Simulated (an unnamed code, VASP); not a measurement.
# C: VASP beside the unnamed code

File POSCAR:

```
C
1.0
    2.5098396887      0.0000000000      0.0000000000
   -1.2549198443      2.1735849298      0.0000000000
    0.0000000000      0.0000000000      8.2803246060
C
8
Direct
   -0.0149411933     -0.0149411933      0.0929334766
    0.0000000000      0.0000000000      0.5929334766
    0.0000000000      0.0000000000      0.4070665234
    0.0000000000      0.0000000000      0.9070665234
    0.3333333333      0.6666666667      0.1554962099
    0.6666666667      0.3333333333      0.6554962099
    0.3333333333      0.6666666667      0.3445037901
    0.6666666667      0.3333333333      0.8445037901
```

Contents of INCAR.step1:

```
SYSTEM = C
PREC = Accurate
ENCUT = 520
ISMEAR = 0
SIGMA = 0.05
LREAL = .False.
LASPH = .True.
NELM = 60
NBANDS = 26
GGA = PE
ALGO = Normal
EDIFF = 1E-4
LWAVE = .True.
LCHARG = .False.
```

The input INCAR.step2:

```
SYSTEM = C
PREC = Accurate
ENCUT = 520
EDIFF = 1E-6
ISMEAR = 0
SIGMA = 0.05
LREAL = .False.
LASPH = .True.
NELM = 60
ALGO = Normal
ISIF = 2
LWAVE = .False.
LCHARG = .True.
METAGGA = R2SCAN
LMIXTAU = .True.
LELF = .True.
LVHAR = .True.
NBANDS = 26
ISTART = 1
```

KPOINTS

```
Automatic mesh
0
Gamma
  12 12 4
  0 0 0
```

Input for the unnamed code:

```yaml
crystal:
  lattice:
    - [2.5098396887, 0.0, 0.0]
    - [-1.2549198443, 2.1735849298, 0.0]
    - [0.0, 0.0, 8.280324606]
  atoms:
    - { symbol: C, position: [-0.0149411933, -0.0149411933, 0.0929334766] }
    - { symbol: C, position: [0.0, 0.0, 0.5929334766] }
    - { symbol: C, position: [0.0, 0.0, 0.4070665234] }
    - { symbol: C, position: [0.0, 0.0, 0.9070665234] }
    - { symbol: C, position: [0.3333333333, 0.6666666667, 0.1554962099] }
    - { symbol: C, position: [0.6666666667, 0.3333333333, 0.6554962099] }
    - { symbol: C, position: [0.3333333333, 0.6666666667, 0.3445037901] }
    - { symbol: C, position: [0.6666666667, 0.3333333333, 0.8445037901] }
basis:
  ecutwfc: 500
kpoints:
  mp_grid: { grid: [12, 12, 4] }
hamiltonian:
  xc: r2scan
scf:
  occupations: { method: gaussian, width: 0.05 }
output:
  forces: true
  stress: true
  eigenvalues: true
```

Alike in both runs: task single point; functional r2SCAN; k mesh 12 × 12 × 4; occupations gaussian, width 0.05 eV; no spin polarisation.

|  | VASP | unnamed code |
| --- | --- | --- |
| version | VASP 6.6.1 | unnamed code |
| potentials or method | VASP PAW PBE potentials, release 64 (C) | scalar-relativistic, plane waves, PAW |
| plane-wave cutoff (eV) | 520 | 500 |
| valence electrons in the cell | 32 | 32 |

VASP gave:

* gap on the k mesh at the Fermi level (eV): 4.58
* least direct gap on the mesh (eV): 5.25
* pressure (GPa): 1.2
* traceless stress, the component that is largest in VASP (GPa): 0.28
* rms of the force components (eV/Å): 0.393

Question: What did the unnamed code give for the same quantities?

Answer: gap on the k mesh at the Fermi level (eV): 4.60; least direct gap on the mesh (eV): 5.29; pressure (GPa): 0.1; traceless stress, the component that is largest in VASP (GPa): 0.23; rms of the force components (eV/Å): 0.390.

VASP's potentials were made for PBE, not for r2SCAN. Atom by atom the forces differ by 0.004 eV/Å (rms over components).

Run times:

|  | VASP | unnamed code |
| --- | --- | --- |
| wall time | not given | 24 s |
| run on | 1 core | 2 threads |
| processor | virtual AMD Turin | Arm Neoverse V2 |
| launch command | `mpirun -np 1 vasp_std > vasp.out` | `dft run input.yaml --threads 2 --pin off --max-ram 5120MiB --backend cpu --events-out ev --progress --plain --runs-dir out` |

Each run was timed once on a shared host, so it is rough. A run may also have computed things that aren't shown. The unnamed code was a development build. These times show the scale of the cost.
